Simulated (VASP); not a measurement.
# Ba (Fd-3m) in VASP: a series of runs

The runs below take Ba through single point, with r2SCAN.

All numbers are computed with VASP 6.6.1; they aren't measurements. Logs are shortened: lines on timing, memory, paths and dates and some standing lists are left out, and cuts for length are marked.

### Step 1. The cell of the first run

It takes space group Fd-3m (No. 227, cubic). Conventional cell: a = 8.406 Å, b = 8.406 Å, c = 8.406 Å, α = 90.00°, β = 90.00°, γ = 90.00°. Ba (site symmetry -43m) has 4 Ba at 3.64 Å within 4.8 Å.

This isn't the form of Ba at room conditions, which is bcc.

### Step 2. Single point, r2SCAN

POSCAR

```
Ba
1.0
    0.0000000000      4.2032183964      4.2032183964
    4.2032183964      0.0000000000      4.2032183964
    4.2032183964      4.2032183964      0.0000000000
Ba
2
Direct
    0.5000000000      0.5000000000      0.5000000000
    0.7500000000      0.7500000000      0.7500000000
```

INCAR.step1

```
SYSTEM = Ba
  ALGO = Normal
  EDIFF = 1E-5
  ENCUT = 550
  GGA = PE
  GGA_COMPAT = .False.
  ISMEAR = 0
  LASPH = .True.
  LCHARG = .False.
  LREAL = .False.
  LWAVE = .True.
  NBANDS = 17
  NELM = 120
  PREC = Accurate
  SIGMA = 0.1
```

INCAR.step2

```
SYSTEM = Ba
  ALGO = Normal
  EDIFF = 1E-6
  ENCUT = 550
  GGA_COMPAT = .False.
  ISIF = 2
  ISMEAR = 0
  ISTART = 1
  LASPH = .True.
  LCHARG = .False.
  LMIXTAU = .True.
  LREAL = .False.
  LWAVE = .False.
  METAGGA = R2SCAN
  NBANDS = 17
  NELM = 120
  PREC = Accurate
  SIGMA = 0.1
```

KPOINTS

```
k-points
0
Gamma
  4 4 4
  0 0 0
```

Potentials or basis: VASP PAW PBE potentials, release 64 (Ba_sv).

Command:

```
$ cat potpaw_PBE.64/Ba_sv/POTCAR > POTCAR
$ cp INCAR.step1 INCAR
$ mpirun -np 1 vasp_std > vasp.out
$ cp INCAR.step2 INCAR
$ mpirun -np 1 vasp_std > vasp.out
```

OUTCAR:

```text
SYSTEM = Ba
   EDIFF = 1E-6
   ENCUT = 550
   ISIF = 2
   ISMEAR = 0
   ISTART = 1
   LASPH = .True.
   LREAL = .False.
   METAGGA = R2SCAN
   NELM = 120
   PREC = Accurate

 ion  position               nearest neighbor table
   1  0.500  0.500  0.500-   2 3.64   2 3.64   2 3.64   2 3.64
   2  0.750  0.750  0.750-   1 3.64   1 3.64   1 3.64   1 3.64

  LATTYP: Found a face centered cubic cell.
 ALAT       =     8.4064367928

  Lattice vectors:

 A1 = (   0.0000000000,   4.2032183964,   4.2032183964)
 A2 = (   4.2032183964,   0.0000000000,   4.2032183964)
 A3 = (   4.2032183964,   4.2032183964,   0.0000000000)

Analysis of symmetry for initial positions (statically):
=====================================================================
 Subroutine PRICEL returns:
 Original cell was already a primitive cell.

 Routine SETGRP: Setting up the symmetry group for a
 face centered cubic supercell.

 Subroutine GETGRP returns: Found 48 space group operations
 (whereof 24 operations were pure point group operations)
 out of a pool of 48 trial point group operations.

The static configuration has the point symmetry T_d .
 The point group associated with its full space group is O_h .

Analysis of symmetry for dynamics (positions and initial velocities):
=====================================================================
 Subroutine PRICEL returns:
 Original cell was already a primitive cell.

 Routine SETGRP: Setting up the symmetry group for a
 face centered cubic supercell.

 Subroutine GETGRP returns: Found 48 space group operations
 (whereof 24 operations were pure point group operations)
 out of a pool of 48 trial point group operations.

The dynamic configuration has the point symmetry T_d .
 The point group associated with its full space group is O_h .

 Subroutine INISYM returns: Found 48 space group operations
 (whereof 24 operations are pure point group operations),
 and found     1 'primitive' translations

----------------------------------------------------------------------------------------

                                     Primitive cell

  volume of cell :     148.5169

  direct lattice vectors                    reciprocal lattice vectors
     0.000000000  4.203218396  4.203218396    -0.118956465  0.118956465  0.118956465
     4.203218396  0.000000000  4.203218396     0.118956465 -0.118956465  0.118956465
     4.203218396  4.203218396  0.000000000     0.118956465  0.118956465 -0.118956465

  length of vectors
     5.944248462  5.944248462  5.944248462     0.206038640  0.206038640  0.206038640

  position of ions in fractional coordinates (direct lattice)
     0.500000000  0.500000000  0.500000000
     0.750000000  0.750000000  0.750000000

  ion indices of the primitive-cell ions
   primitive index   ion index
                 1           1
                 2           2

----------------------------------------------------------------------------------------

 KPOINTS: k-points

Automatic generation of k-mesh.
 Grid dimensions read from file:
 generate k-points for:    4    4    4

 Generating k-lattice:

  Cartesian coordinates                     Fractional coordinates (reciprocal lattice)
    -0.029739116  0.029739116  0.029739116     0.250000000  0.000000000  0.000000000
     0.029739116 -0.029739116  0.029739116     0.000000000  0.250000000  0.000000000
     0.029739116  0.029739116 -0.029739116     0.000000000  0.000000000  0.250000000

  Length of vectors
     0.051509660  0.051509660  0.051509660

  Shift w.r.t. Gamma in fractional coordinates (k-lattice)
     0.000000000  0.000000000  0.000000000

 Subroutine IBZKPT returns following result:
 ===========================================

 Found      8 irreducible k-points:

 Following reciprocal coordinates:
            Coordinates               Weight
  0.000000  0.000000  0.000000      1.000000
  0.250000  0.000000  0.000000      8.000000
  0.500000  0.000000  0.000000      4.000000
  0.250000  0.250000  0.000000      6.000000
  0.500000  0.250000  0.000000     24.000000
 -0.250000  0.250000  0.000000     12.000000
  0.500000  0.500000  0.000000      3.000000
 -0.250000  0.500000  0.250000      6.000000
   k-points           NKPTS =      8   k-points in BZ     NKDIM =      8   number of bands    NBANDS=     17
   number of dos      NEDOS =    301   number of ions     NIONS =      2
   total plane-waves  NPLWV = 110592
   dimension x,y,z NGX =    48 NGY =   48 NGZ =   48
   dimension x,y,z NGXF=    96 NGYF=   96 NGZF=   96
   ions per type =               2
   NGX,Y,Z   is equivalent  to a cutoff of  13.42, 13.42, 13.42 a.u.
   NGXF,Y,Z  is equivalent  to a cutoff of  26.85, 26.85, 26.85 a.u.
 SYSTEM =  Ba
   PREC   = accura    normal or accurate (medium, high low for compatibility)
   ISTART =      1    job   : 0-new  1-cont  2-samecut
   ICHARG =      0    charge: 1-file 2-atom 10-const
   ISPIN  =      1    spin polarized calculation?
   LNONCOLLINEAR =      F non collinear calculations
   LSORBIT =      F    spin-orbit coupling
   LASPH  =      T    aspherical Exc in radial PAW
   ENCUT  =  550.0 eV  40.42 Ry    6.36 a.u.  11.37 11.37 11.37*2*pi/ulx,y,z
   NELM   =    120;   NELMIN=  2; NELMDL=  0     # of ELM steps
   EDIFF  = 0.1E-05   stopping-criterion for ELM
   LREAL  =      F    real-space projection
   EDIFFG = 0.1E-04   stopping-criterion for IOM
   NSW    =      0    number of steps for IOM
   IBRION =     -1    ionic relax: 0-MD 1-quasi-New 2-CG
   NFREE  =      0    steps in history (QN), initial steepest desc. (CG)
   ISIF   =      2    stress and relaxation
   ISYM   =      2    0-nonsym 1-usesym 2-fastsym
   POTIM  = 0.5000    time-step for ionic-motion
   TEBEG  =    0.0;   TEEND  =   0.0 temperature during run
   PSTRESS=    0.0 pullay stress
   NELECT =      20.0000    total number of electrons
   NUPDOWN=      -1.0000    fix difference up-down
   EMIN   =  10.00;   EMAX   =-10.00  energy-range for DOS
   EFERMI =   0.00;   METHOD = LEGACY
   ISMEAR =     0;   SIGMA  =   0.10  broadening in eV -4-tet -1-fermi 0-gaus
   EFERMI_NEDOS =   21; number of points for ismear=-14 and -15
   IALGO  =     38    algorithm
   IMIX   =      4    mixing-type and parameters
     AMIX     =   0.40;   BMIX     =  1.00
     AMIX_MAG =   1.60;   BMIX_MAG =  1.00
  volume/ion in A,a.u.               =      74.26       501.12
  Fermi-wavevector in a.u.,A,eV,Ry     =   0.839124  1.585715  9.580261  0.704129
  Thomas-Fermi vector in A             =   1.953291
   LORBIT       =      0    0 simple, 1 ext, 2 COOP (PROOUT), +10 PAW based schemes
   METAGGA = R2SCAN    functional components
   LHFCALC =     F    Hartree Fock is set to
   AEXX    =    0.0000 exact exchange contribution
   IVDW    =     0    specifies the selected vdW correction
   LEPSILON=     F    determine dielectric tensor
   LRPA    =     F    only Hartree local field effects (RPA)
 non-spin polarized calculation
 Gauss-broadening in eV      SIGMA  =   0.10
  energy-cutoff  :      550.00
  volume of cell :      148.52
 maximum number of plane-waves:      4360
 NGX is ok and might be reduce to    48

 number of electron      19.9999999 magnetization

 Free energy of the ion-electron system (eV)
  ---------------------------------------------------
  ext. energy  EPLUGINS =         0.00000000
  ---------------------------------------------------
  free energy    TOTEN  =       -50.82257667 eV

  energy without entropy =      -50.78774081  energy(sigma->0) =      -50.80515874

 E-fermi :   1.0795     XC(G=0):  -7.1885

 val. band max:        1.0474269584   @ k =  -0.2500   0.2500   0.0000
 cond. band min:       1.1411848703   @ k =   0.2500   0.0000   0.0000
 fundamental gap:      0.0937579119
 Fermi energy:         1.0795430432

 k-point     1 :       0.0000    0.0000    0.0000
  band No.  band energies     occupation
      1     -29.7474      2.00000
      2     -29.4528      2.00000
      3     -14.7453      2.00000
      4     -14.7453      2.00000
      5     -14.7453      2.00000
      6     -14.0947      2.00000
[... 9 lines left out ...]
     16       3.2043      0.00000
     17       3.2044      0.00000

 k-point     2 :       0.2500    0.0000    0.0000
  band No.  band energies     occupation
      1     -29.7172      2.00000
      2     -29.4845      2.00000
      3     -14.7858      2.00000
      4     -14.7858      2.00000
      5     -14.7469      2.00000
      6     -14.0969      2.00000
[... 9 lines left out ...]
     16       3.2690      0.00000
     17       3.2690      0.00000

 k-point     3 :       0.5000    0.0000    0.0000
  band No.  band energies     occupation
      1     -29.6752      2.00000
      2     -29.5280      2.00000
      3     -14.8218      2.00000
      4     -14.8218      2.00000
      5     -14.7515      2.00000
      6     -14.0953      2.00000
[... 9 lines left out ...]
     16       4.0061      0.00000
     17       4.0061      0.00000

 k-point     4 :       0.2500    0.2500    0.0000
  band No.  band energies     occupation
      1     -29.7052      2.00000
      2     -29.4970      2.00000
      3     -14.8303      2.00000
      4     -14.8303      2.00000
      5     -14.6536      2.00000
      6     -14.1981      2.00000
[... 9 lines left out ...]
     16       3.2570      0.00000
     17       3.2570      0.00000

 k-point     5 :       0.5000    0.2500    0.0000
  band No.  band energies     occupation
      1     -29.6539      2.00000
      2     -29.5498      2.00000
      3     -14.8952      2.00000
      4     -14.8625      2.00000
      5     -14.5855      2.00000
      6     -14.2638      2.00000
[... 9 lines left out ...]
     16       3.1953      0.00000
     17       3.6287      0.00000

 k-point     6 :      -0.2500    0.2500    0.0000
  band No.  band energies     occupation
      1     -29.6752      2.00000
      2     -29.5280      2.00000
      3     -14.8878      2.00000
      4     -14.8220      2.00000
      5     -14.6466      2.00000
      6     -14.1971      2.00000
[... 9 lines left out ...]
     16       2.9082      0.00000
     17       3.5513      0.00000

 k-point     7 :       0.5000    0.5000    0.0000
  band No.  band energies     occupation
      1     -29.6021      2.00000
      2     -29.6021      2.00000
      3     -14.8995      2.00000
      4     -14.8995      2.00000
      5     -14.4312      2.00000
      6     -14.4312      2.00000
[... 9 lines left out ...]
     16       2.9989      0.00000
     17       4.1920      0.00000

 k-point     8 :      -0.2500    0.5000    0.2500
  band No.  band energies     occupation
      1     -29.6021      2.00000
      2     -29.6021      2.00000
      3     -14.9033      2.00000
      4     -14.9033      2.00000
      5     -14.4239      2.00000
      6     -14.4239      2.00000
[... 9 lines left out ...]
     16       2.6999      0.00000
     17       4.5613      0.00000

------------------------ aborting loop because EDIFF is reached ----------------------------------------

  FORCE on cell =-STRESS in cart. coord.  units (eV):
  Direction    XX          YY          ZZ          XY          YZ          ZX
  --------------------------------------------------------------------------------------
  -------------------------------------------------------------------------------------
  Total       -0.9386299     -0.9386299     -0.9386299      0.0000000      0.0000000      0.0000000
  in kB      -10.1257939    -10.1257939    -10.1257939      0.0000000      0.0000000      0.0000000
  external PRESSURE =     -10.1257939 kB  Pullay stress =       0.0000000 kB

 VOLUME and BASIS-vectors are now :
 -----------------------------------------------------------------------------
  energy-cutoff  :      550.00
  volume of cell :      148.52
      direct lattice vectors                 reciprocal lattice vectors
     0.000000000  4.203218396  4.203218396    -0.118956465  0.118956465  0.118956465
     4.203218396  0.000000000  4.203218396     0.118956465 -0.118956465  0.118956465
     4.203218396  4.203218396  0.000000000     0.118956465  0.118956465 -0.118956465

 POSITION                                       TOTAL-FORCE (eV/Angst)
 -----------------------------------------------------------------------------------
      4.20322      4.20322      4.20322        -0.000000      0.000000      0.000000
      6.30483      6.30483      6.30483         0.000000     -0.000000     -0.000000
 -----------------------------------------------------------------------------------
    total drift:                               -0.000000     -0.000000     -0.000000

  FREE ENERGIE OF THE ION-ELECTRON SYSTEM (eV)
  ---------------------------------------------------
  free  energy   TOTEN  =       -50.8225766700 eV

  energy  without entropy=      -50.7877408085  energy(sigma->0) =      -50.80515874
```

It took 2.4 min on 1 thread of Intel Xeon (Emerald Rapids), shared host; peak memory 0.34 GiB.

Results:

```
Free energy            : -50.8226 eV
Pressure               : -1.0 GPa
Band gap on the k mesh : zero (bands 10 and 11 overlap by 0.24 eV)
```

Levels at points of the mesh, in eV from the Fermi level:
| k point | band 7 | band 8 | band 9 | band 10 | band 11 | band 12 | band 13 | band 14 |
| --- | --- | --- | --- | --- | --- | --- | --- | --- |
| (0.00, 0.00, 0.00) | -15.17 | -15.17 | -2.38 | 0.20 | 0.20 | 0.88 | 0.88 | 0.88 |
| (0.50, 0.00, 0.00) | -15.09 | -15.09 | -0.72 | -0.36 | 0.19 | 0.19 | 0.82 | 0.82 |
| (0.50, 0.50, 0.00) | -15.00 | -15.00 | -0.66 | -0.66 | 0.72 | 0.72 | 0.89 | 0.89 |

Caveat: the PAW data sets were made with another functional, which shifts forces and pressure a little; spin-orbit coupling is left out, which moves the levels of the heavy elements.

### Step 3. Single point, r2SCAN

This run uses another cell than the first one, of 54.21 Å³/atom.

POSCAR

```
Ba
1.0
    0.0000000000      3.7846067042      3.7846067042
    3.7846067042      0.0000000000      3.7846067042
    3.7846067042      3.7846067042      0.0000000000
Ba
2
Direct
    0.5000000000      0.5000000000      0.5000000000
    0.7500000000      0.7500000000      0.7500000000
```

INCAR.step1

```
SYSTEM = Ba
ALGO = Normal
EDIFF = 1E-5
ENCUT = 550
GGA = PE
GGA_COMPAT = .False.
ISMEAR = 0
LASPH = .True.
LCHARG = .False.
LREAL = .False.
LWAVE = .True.
NBANDS = 17
NELM = 120
PREC = Accurate
SIGMA = 0.1
```

INCAR.step2

```
SYSTEM = Ba
ALGO = Normal
EDIFF = 1E-6
ENCUT = 550
GGA_COMPAT = .False.
ISIF = 2
ISMEAR = 0
ISTART = 1
LASPH = .True.
LCHARG = .False.
LMIXTAU = .True.
LREAL = .False.
LWAVE = .False.
METAGGA = R2SCAN
NBANDS = 17
NELM = 120
PREC = Accurate
SIGMA = 0.1
```

KPOINTS

```
k-points
0
Gamma
  12 12 12
  0 0 0
```

Potentials or basis: VASP PAW PBE potentials, release 64 (Ba_sv).

Command:

```
$ cat potpaw_PBE.64/Ba_sv/POTCAR > POTCAR
$ cp INCAR.step1 INCAR
$ mpirun -np 1 vasp_std > vasp.out
$ cp INCAR.step2 INCAR
$ mpirun -np 1 vasp_std > vasp.out
```

Wall time 11 min (1 thread of Intel Xeon (Emerald Rapids), shared host); peak memory 0.35 GiB.

The run converged. Its results:

```yaml
Free_energy: -51.0532 eV
Pressure: 0.5 GPa
Band_gap_on_the_k_mesh: zero (bands 10 and 11 overlap by 0.21 eV)
```

Levels at points of the mesh, in eV from the Fermi level:
```
           k point  band 7  band 8  band 9  band 10  band 11  band 12  band 13  band 14
(0.00, 0.00, 0.00)  -14.44  -14.44   -2.23     0.18     0.18     1.43     1.43     1.43
(0.50, 0.00, 0.00)  -14.23  -14.23   -0.36    -0.08     0.23     0.23     1.12     1.12
(0.50, 0.50, 0.00)  -14.01  -14.01   -0.88    -0.88     1.15     1.15     2.16     2.16
```

Caveat: the PAW data sets were made with another functional, which shifts forces and pressure a little; spin-orbit coupling is left out, which moves the levels of the heavy elements.

The gap in the log of VASP goes by the Fermi energy; the results here count the filled bands.